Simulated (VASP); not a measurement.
Runs of VASP 6.6.1 on Ge. The structure is that of space group Pm-3m (No. 221), or close to it. The cells are those of the table. 

```tsv
task	cell	gap on the mesh (eV)	pressure (GPa)
single point	a = 2.694 Å, 1 atom	none	1.3
single point	a = 2.675 Å, 1 atom	none	3.1
electric field gradients	a = 2.730 Å, 1 atom	none	-1.2
electric field gradients	a = 2.712 Å, 1 atom	none	(a)
```

Alike in all rows: level PBE; potentials or basis VASP PAW PBE potentials, release 64 (Ge_d); no spin polarisation; k mesh 13 × 13 × 13; cutoff (eV) 520; smearing fermi-dirac 0.05 eV.

Q: Estimate the missing entries.

A: (a) 0.0.

A k mesh can miss the band edges, and the runs leave out spin-orbit coupling on Ge.

A gap of «none» marks levels without a gap at the run's occupations.

Timing: 4 timed runs behind this took 22 to 29 s of wall time each, on one MPI rank of Intel Xeon 6975P-C or Intel Xeon 8259CL. Launch command: `mpirun -np 1 vasp_std > vasp.out`. The hosts were shared with other jobs.
